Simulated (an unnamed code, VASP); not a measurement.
## CrB3P4 in VASP and in the unnamed code

```
CELL_PARAMETERS angstrom
4.77281 -0.00044 0.00079
-0.00043 4.77172 0.00077
0.00079 0.00076 4.77108
ATOMIC_POSITIONS crystal
Cr 0.00015 0.00017 0.99989
B 0.99998 0.49998 0.50001
B 0.49999 0.49998 0.00002
B 0.49997 0.99997 0.50001
P 0.26751 0.73236 0.73252
P 0.73252 0.73253 0.26741
P 0.73233 0.26749 0.73250
P 0.26754 0.26752 0.26763
```

Change from the starting cell: cell x1, atoms moved at random (sigma 0.15 Å) and cell strained at random (1.5 %), then relaxed without symmetry.

Alike in both runs: functional PBE; k mesh 4 × 4 × 4; occupations gaussian, width 0.2 eV; collinear spin.

The unnamed code relaxed the structure, and its values are those at the end. VASP's run is a single point on that final structure, the one shown.

```csv
,VASP,unnamed code
version,VASP 6.6.1,unnamed code
potentials or method,"VASP PAW PBE potentials, release 64 (Cr_pv, B, P)","scalar-relativistic, plane waves, PAW"
plane-wave cutoff (eV),500,420
valence electrons in the cell,41,43
```

|  | VASP | unnamed code | unnamed code less VASP |
| --- | --- | --- | --- |
| gap on the k mesh at the Fermi level (eV) | none | none | - |
| pressure (GPa) | -0.2 | 0.0 | +0.16 |
| rms of the force components (eV/Å) | 0.009 | 0.002 | -0.0068 |
| net moment per atom (μB) | 0.34 | 0.34 | 0.000 |
| size of the moment on the site where the two differ most (μB) | 2.37 | 2.07 | -0.302 |

Site moments also hang on the region over which each program counts them. A gap of «none» marks a metal or a gap that the smearing closes. VASP's potentials hold 41 valence electrons a cell and the unnamed code's 43, so a difference there can come from the potentials and not from the codes.

Run times:

|  | VASP | unnamed code |
| --- | --- | --- |
| wall time | not given | 147 s |
| run on | 1 core | 1 thread |
| processor | virtual AMD Turin | Intel Xeon Platinum 8488C (Sapphire Rapids) |
| launch command | `mpirun -np 1 vasp_std > vasp.out` | `dft run input.yaml --threads 1 --pin off --max-ram 2560MiB --backend cpu --events-out ev --progress --plain --runs-dir out` |

Each time is that of a single run on a host shared with other jobs, which can slow it. The unnamed code's time covers its whole relaxation, of 7 steps. The unnamed code was a development build.
